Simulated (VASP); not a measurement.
# CoSn (F-43m) in VASP: notebook

The runs below take CoSn through single point, relaxation of cell and atoms, with PBE.

Program: VASP 6.6.1. These are calculated values, not measurements. Logs are shortened: lines on timing, memory, paths and dates and some standing lists are left out, and cuts for length are marked.

### 1 The cell of the first run

It takes space group F-43m (No. 216, cubic). Conventional cell: a = 5.728 Å, b = 5.728 Å, c = 5.728 Å, α = 90.00°, β = 90.00°, γ = 90.00°. Co (site symmetry -43m) has 4 Sn at 2.48 Å within 3.3 Å. Within 3.3 Å of Sn (site symmetry -43m) lie 4 Co at 2.48 Å.

### 2 Single point, PBE

The input, INCAR:

```
PREC = Accurate
ENCUT = 520
EDIFF = 1E-7
ISMEAR = 0
SIGMA = 0.1
LREAL = False
LASPH = True
NELM = 80
ALGO = Fast
ISIF = 2
LWAVE = False
LCHARG = True
GGA = PE
LELF = True
LVHAR = True
NBANDS = 18
```

The input, KPOINTS:

```
regular mesh
0
Gamma
  16 16 16
```

The input, POSCAR:

```
CoSn
1.0
    0.0000000000      2.8638362972      2.8638362972
    2.8638362972      0.0000000000      2.8638362972
    2.8638362972      2.8638362972      0.0000000000
Co Sn
1 1
Direct
    0.0000000000      0.0000000000      0.0000000000
    0.2500000000      0.2500000000      0.2500000000
```

Potentials or basis: VASP PAW PBE potentials, release 64 (Co, Sn_d).

Command:

```bash
$ cat potpaw_PBE.64/Co/POTCAR potpaw_PBE.64/Sn_d/POTCAR > POTCAR
$ mpirun -np 1 vasp_std > vasp.out
```

OUTCAR:

```text
PREC = Accurate
   ENCUT = 520
   EDIFF = 1E-7
   ISMEAR = 0
   LREAL = False
   LASPH = True
   NELM = 80
   ISIF = 2
   GGA = PE

 ion  position               nearest neighbor table
   1  0.000  0.000  0.000-   2 2.48   2 2.48   2 2.48   2 2.48
   2  0.250  0.250  0.250-   1 2.48   1 2.48   1 2.48   1 2.48

  LATTYP: Found a face centered cubic cell.
 ALAT       =     5.7276725944

  Lattice vectors:

 A1 = (   0.0000000000,   2.8638362972,   2.8638362972)
 A2 = (   2.8638362972,   0.0000000000,   2.8638362972)
 A3 = (   2.8638362972,   2.8638362972,   0.0000000000)

Analysis of symmetry for initial positions (statically):
=====================================================================
 Subroutine PRICEL returns:
 Original cell was already a primitive cell.

 Routine SETGRP: Setting up the symmetry group for a
 face centered cubic supercell.

 Subroutine GETGRP returns: Found 24 space group operations
 (whereof 24 operations were pure point group operations)
 out of a pool of 48 trial point group operations.

The static configuration has the point symmetry T_d .

Analysis of symmetry for dynamics (positions and initial velocities):
=====================================================================
 Subroutine PRICEL returns:
 Original cell was already a primitive cell.

 Routine SETGRP: Setting up the symmetry group for a
 face centered cubic supercell.

 Subroutine GETGRP returns: Found 24 space group operations
 (whereof 24 operations were pure point group operations)
 out of a pool of 48 trial point group operations.

The dynamic configuration has the point symmetry T_d .

 Subroutine INISYM returns: Found 24 space group operations
 (whereof 24 operations are pure point group operations),
 and found     1 'primitive' translations

----------------------------------------------------------------------------------------

                                     Primitive cell

  volume of cell :      46.9758

  direct lattice vectors                    reciprocal lattice vectors
     0.000000000  2.863836297  2.863836297    -0.174590985  0.174590985  0.174590985
     2.863836297  0.000000000  2.863836297     0.174590985 -0.174590985  0.174590985
     2.863836297  2.863836297  0.000000000     0.174590985  0.174590985 -0.174590985

  length of vectors
     4.050076132  4.050076132  4.050076132     0.302400457  0.302400457  0.302400457

  position of ions in fractional coordinates (direct lattice)
     0.000000000  0.000000000  0.000000000
     0.250000000  0.250000000  0.250000000

  ion indices of the primitive-cell ions
   primitive index   ion index
                 1           1
                 2           2

----------------------------------------------------------------------------------------

 KPOINTS: regular mesh

Automatic generation of k-mesh.
 Grid dimensions read from file:
 generate k-points for:   16   16   16

 Generating k-lattice:

  Cartesian coordinates                     Fractional coordinates (reciprocal lattice)
    -0.010911937  0.010911937  0.010911937     0.062500000  0.000000000  0.000000000
     0.010911937 -0.010911937  0.010911937     0.000000000  0.062500000  0.000000000
     0.010911937  0.010911937 -0.010911937     0.000000000  0.000000000  0.062500000

  Length of vectors
     0.018900029  0.018900029  0.018900029

  Shift w.r.t. Gamma in fractional coordinates (k-lattice)
     0.000000000  0.000000000  0.000000000

 Subroutine IBZKPT returns following result:
 ===========================================

 Found    145 irreducible k-points:

 Following reciprocal coordinates:
            Coordinates               Weight
  0.000000  0.000000  0.000000      1.000000
  0.062500  0.000000  0.000000      8.000000
  0.125000  0.000000  0.000000      8.000000
  0.187500  0.000000  0.000000      8.000000
  0.250000  0.000000  0.000000      8.000000
  0.312500  0.000000  0.000000      8.000000
[... 16 lines left out ...]
 -0.125000  0.062500  0.000000     24.000000
 -0.062500  0.062500  0.000000     12.000000
 [... further k-points ...]
   k-points           NKPTS =    145   k-points in BZ     NKDIM =    145   number of bands    NBANDS=     18
   number of dos      NEDOS =    301   number of ions     NIONS =      2
   total plane-waves  NPLWV =  27000
   dimension x,y,z NGX =    30 NGY =   30 NGZ =   30
   dimension x,y,z NGXF=    60 NGYF=   60 NGZF=   60
   ions per type =               1   1
   NGX,Y,Z   is equivalent  to a cutoff of  12.31, 12.31, 12.31 a.u.
   NGXF,Y,Z  is equivalent  to a cutoff of  24.63, 24.63, 24.63 a.u.
 SYSTEM =  unknown system
   PREC   = accura    normal or accurate (medium, high low for compatibility)
   ISTART =      0    job   : 0-new  1-cont  2-samecut
   ICHARG =      2    charge: 1-file 2-atom 10-const
   ISPIN  =      1    spin polarized calculation?
   LNONCOLLINEAR =      F non collinear calculations
   LSORBIT =      F    spin-orbit coupling
   LASPH  =      T    aspherical Exc in radial PAW
   ENCUT  =  520.0 eV  38.22 Ry    6.18 a.u.   7.53  7.53  7.53*2*pi/ulx,y,z
   NELM   =     80;   NELMIN=  2; NELMDL= -5     # of ELM steps
   EDIFF  = 0.1E-06   stopping-criterion for ELM
   LREAL  =      F    real-space projection
   EDIFFG = 0.1E-05   stopping-criterion for IOM
   NSW    =      0    number of steps for IOM
   IBRION =     -1    ionic relax: 0-MD 1-quasi-New 2-CG
   NFREE  =      0    steps in history (QN), initial steepest desc. (CG)
   ISIF   =      2    stress and relaxation
   ISYM   =      2    0-nonsym 1-usesym 2-fastsym
   POTIM  = 0.5000    time-step for ionic-motion
   TEBEG  =    0.0;   TEEND  =   0.0 temperature during run
   PSTRESS=    0.0 pullay stress
   NELECT =      23.0000    total number of electrons
   NUPDOWN=      -1.0000    fix difference up-down
   EMIN   =  10.00;   EMAX   =-10.00  energy-range for DOS
   EFERMI =   0.00;   METHOD = LEGACY
   ISMEAR =     0;   SIGMA  =   0.10  broadening in eV -4-tet -1-fermi 0-gaus
   EFERMI_NEDOS =   21; number of points for ismear=-14 and -15
   IALGO  =     68    algorithm
   IMIX   =      4    mixing-type and parameters
     AMIX     =   0.40;   BMIX     =  1.00
     AMIX_MAG =   1.60;   BMIX_MAG =  1.00
  volume/ion in A,a.u.               =      23.49       158.50
  Fermi-wavevector in a.u.,A,eV,Ry     =   1.290306  2.438324 22.652184  1.664889
  Thomas-Fermi vector in A             =   2.422145
   LORBIT       =      0    0 simple, 1 ext, 2 COOP (PROOUT), +10 PAW based schemes
   GGA     = PE    functional components
   LHFCALC =     F    Hartree Fock is set to
   AEXX    =    0.0000 exact exchange contribution
   IVDW    =     0    specifies the selected vdW correction
   LEPSILON=     F    determine dielectric tensor
   LRPA    =     F    only Hartree local field effects (RPA)
 non-spin polarized calculation
 RMM-DIIS sequential band-by-band and
 Gauss-broadening in eV      SIGMA  =   0.10
  energy-cutoff  :      520.00
  volume of cell :       46.98
 maximum number of plane-waves:      1295
   NGX = 15   NGY = 15   NGZ = 15

 number of electron      22.9999987 magnetization

 Free energy of the ion-electron system (eV)
  ---------------------------------------------------
  ext. energy  EPLUGINS =         0.00000000
  ---------------------------------------------------
  free energy    TOTEN  =        -9.40860248 eV

  energy without entropy =       -9.40033118  energy(sigma->0) =       -9.40446683

 E-fermi :   5.5470     XC(G=0):  -9.9617

 val. band max:        5.5449818594   @ k =   0.4375   0.1875   0.0000
 cond. band min:       5.5548660196   @ k =   0.5000   0.3750   0.0625
 fundamental gap:      0.0098841603
 Fermi energy:         5.5469529656

 k-point     1 :       0.0000    0.0000    0.0000
  band No.  band energies     occupation
      1     -15.1458      2.00000
      2     -15.1458      2.00000
      3     -15.1458      2.00000
      4     -15.0937      2.00000
      5     -15.0937      2.00000
      6      -3.3896      2.00000
[... 10 lines left out ...]
     17      12.9106      0.00000
     18      12.9106      0.00000

 k-point     2 :       0.0625    0.0000    0.0000
  band No.  band energies     occupation
      1     -15.1458      2.00000
      2     -15.1453      2.00000
      3     -15.1453      2.00000
      4     -15.0935      2.00000
      5     -15.0935      2.00000
      6      -3.3411      2.00000
[... 10 lines left out ...]
     17      13.0978      0.00000
     18      13.5087      0.00000

 k-point     3 :       0.1250    0.0000    0.0000
  band No.  band energies     occupation
      1     -15.1459      2.00000
      2     -15.1439      2.00000
      3     -15.1439      2.00000
      4     -15.0932      2.00000
      5     -15.0932      2.00000
      6      -3.1972      2.00000
[... 10 lines left out ...]
     17      13.4935      0.00000
     18      14.4049      0.00000

 k-point     4 :       0.1875    0.0000    0.0000
  band No.  band energies     occupation
      1     -15.1459      2.00000
      2     -15.1420      2.00000
      3     -15.1419      2.00000
      4     -15.0925      2.00000
      5     -15.0925      2.00000
      6      -2.9627      2.00000
[... 10 lines left out ...]
     17      13.8408      0.00000
     18      15.0977      0.00000

 k-point     5 :       0.2500    0.0000    0.0000
  band No.  band energies     occupation
      1     -15.1460      2.00000
      2     -15.1398      2.00000
      3     -15.1398      2.00000
      4     -15.0915      2.00000
      5     -15.0915      2.00000
      6      -2.6484      2.00000
[... 10 lines left out ...]
     17      13.9605      0.00000
     18      15.1992      0.00000

 k-point     6 :       0.3125    0.0000    0.0000
  band No.  band energies     occupation
      1     -15.1462      2.00000
      2     -15.1379      2.00000
      3     -15.1379      2.00000
      4     -15.0903      2.00000
      5     -15.0903      2.00000
      6      -2.2752      2.00000
[... 10 lines left out ...]
     17      13.8811      0.00000
     18      14.9492      0.00000

 k-point     7 :       0.3750    0.0000    0.0000
  band No.  band energies     occupation
      1     -15.1463      2.00000
      2     -15.1364      2.00000
      3     -15.1364      2.00000
      4     -15.0890      2.00000
      5     -15.0890      2.00000
      6      -1.8850      2.00000
[... 10 lines left out ...]
     17      13.7445      0.00000
     18      14.7063      0.00000

 k-point     8 :       0.4375    0.0000    0.0000
  band No.  band energies     occupation
      1     -15.1464      2.00000
      2     -15.1355      2.00000
      3     -15.1355      2.00000
      4     -15.0881      2.00000
      5     -15.0881      2.00000
      6      -1.5597      2.00000
[... 10 lines left out ...]
     17      13.6393      0.00000
     18      14.5480      0.00000
[... 229 lines left out ...]
     17      13.7181      0.00000
     18      15.2826      0.00000

 k-point    20 :      -0.3125    0.0625    0.0000
  band No.  band energies     occupation
      1     -15.1460      2.00000
      2     -15.1373      2.00000
      3     -15.1368      2.00000
      4     -15.0910      2.00000
      5     -15.0888      2.00000
      6      -2.1062      2.00000
[... 10 lines left out ...]
     17      13.7445      0.00000
     18      15.4088      0.00000

 k-point    21 :      -0.2500    0.0625    0.0000
  band No.  band energies     occupation
      1     -15.1461      2.00000
      2     -15.1392      2.00000
      3     -15.1382      2.00000
      4     -15.0924      2.00000
      5     -15.0898      2.00000
      6      -2.4892      2.00000
[... 10 lines left out ...]
     17      13.9642      0.00000
     18      15.3179      0.00000

 k-point    22 :      -0.1875    0.0625    0.0000
  band No.  band energies     occupation
      1     -15.1463      2.00000
      2     -15.1414      2.00000
      3     -15.1400      2.00000
      4     -15.0934      2.00000
      5     -15.0909      2.00000
      6      -2.8248      2.00000
[... 10 lines left out ...]
     17      14.0988      0.00000
     18      14.9364      0.00000

 k-point    23 :      -0.1250    0.0625    0.0000
  band No.  band energies     occupation
      1     -15.1463      2.00000
      2     -15.1434      2.00000
      3     -15.1420      2.00000
      4     -15.0939      2.00000
      5     -15.0920      2.00000
      6      -3.0865      2.00000
[... 10 lines left out ...]
     17      13.7572      0.00000
     18      14.7084      0.00000

 k-point    24 :      -0.0625    0.0625    0.0000
  band No.  band energies     occupation
      1     -15.1462      2.00000
      2     -15.1448      2.00000
      3     -15.1439      2.00000
      4     -15.0939      2.00000
      5     -15.0928      2.00000
      6      -3.2608      2.00000
[... 10 lines left out ...]
     17      13.3044      0.00000
     18      14.1912      0.00000

 [... further k-points ...]

------------------------ aborting loop because EDIFF is reached ----------------------------------------

  FORCE on cell =-STRESS in cart. coord.  units (eV):
  Direction    XX          YY          ZZ          XY          YZ          ZX
  --------------------------------------------------------------------------------------
  -------------------------------------------------------------------------------------
  Total        0.0027668      0.0027668      0.0027668     -0.0000000      0.0000000     -0.0000000
  in kB        0.0943643      0.0943643      0.0943643     -0.0000000      0.0000000     -0.0000000
  external PRESSURE =       0.0943643 kB  Pullay stress =       0.0000000 kB

 VOLUME and BASIS-vectors are now :
 -----------------------------------------------------------------------------
  energy-cutoff  :      520.00
  volume of cell :       46.98
      direct lattice vectors                 reciprocal lattice vectors
     0.000000000  2.863836297  2.863836297    -0.174590985  0.174590985  0.174590985
     2.863836297  0.000000000  2.863836297     0.174590985 -0.174590985  0.174590985
     2.863836297  2.863836297  0.000000000     0.174590985  0.174590985 -0.174590985

 POSITION                                       TOTAL-FORCE (eV/Angst)
 -----------------------------------------------------------------------------------
      0.00000      0.00000      0.00000         0.000000     -0.000000      0.000000
      1.43192      1.43192      1.43192        -0.000000      0.000000     -0.000000
 -----------------------------------------------------------------------------------
    total drift:                               -0.000000     -0.000000     -0.000001

  FREE ENERGIE OF THE ION-ELECTRON SYSTEM (eV)
  ---------------------------------------------------
  free  energy   TOTEN  =        -9.4086024834 eV

  energy  without entropy=       -9.4003311798  energy(sigma->0) =       -9.40446683
```

Wall time 78 s (1 thread of Intel Xeon 6975P-C (Granite Rapids), shared host); peak memory 0.26 GiB.

Results:

| Item | Value |
| --- | --- |
| Free energy | -9.4086 eV |
| Pressure | 0.0 GPa |
| Band gap on the k mesh | zero (an odd number of electrons rules out a gap without spin polarisation) |

Caveat: spin-orbit coupling is left out, which moves the levels of the heavy elements; the run has no spin polarisation.

(Part 1 of 2 ends here.)
